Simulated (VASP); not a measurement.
Wanted: the native input for a VASP 6.6.1 run.

```yaml
Task: single point
Functional: LDA
Potentials_or_basis: VASP PAW LDA potentials, release 64 (Te, As)
Cutoff: 500 eV
k_mesh: 4 × 4 × 4, shifted
Occupations: fermi-dirac, width 0.02 eV
Spin: no spin polarisation
Dipole_correction: no
Further_INCAR_settings: ALGO = Normal; EDIFF = 1e-06; NBANDS = 12
```

The structure of TeAs lies in POSCAR:

```
TeAs
1.0
   -0.0252900000      2.9281700000      2.9134700000
    2.9950400000     -0.0803400000      2.9685200000
    2.9952100000      2.9834000000     -0.0805100000
Te As
1 1
Direct
    0.5014000000      0.4980300000      0.4956000000
    0.0014600000      0.9960500000      0.0016600000
```

The input as run:

INCAR

```
SYSTEM = TeAs
  PREC = Accurate
  ENCUT = 500
  EDIFF = 1E-6
  ISMEAR = -1
  SIGMA = 0.02
  LREAL = .FALSE.
  LASPH = .TRUE.
  NELM = 120
  ALGO = Normal
  ISIF = 2
  LWAVE = .FALSE.
  LCHARG = .FALSE.
  GGA = CA
  NBANDS = 12
  GGA_COMPAT = .FALSE.
```

KPOINTS

```
Automatic mesh
0
Gamma
  4 4 4
  0.5 0.5 0.5
```

Potentials or basis: VASP PAW LDA potentials, release 64 (Te, As).

Command:

```bash
$ cat potpaw_LDA.64/Te/POTCAR potpaw_LDA.64/As/POTCAR > POTCAR
$ mpirun -np 1 vasp_std > vasp.out
```

It gave:

```yaml
Pressure: -5.2 GPa
Largest_force: 0.066 eV/Å
Band_gap_on_the_k_mesh: zero (an odd number of electrons rules out a gap without spin polarisation)
```

Caveat: the k points lie up to 0.46 Å⁻¹ apart, too coarse for converged energies and pressures of a metal; spin-orbit coupling is left out, which moves the levels of the heavy elements; an odd number of electrons without spin polarisation forces a metal; a magnetic or distorted state may lie lower.

Run time: 17 s on 1 thread of Intel Xeon 8481C (shared host), peak memory 0.16 GiB.
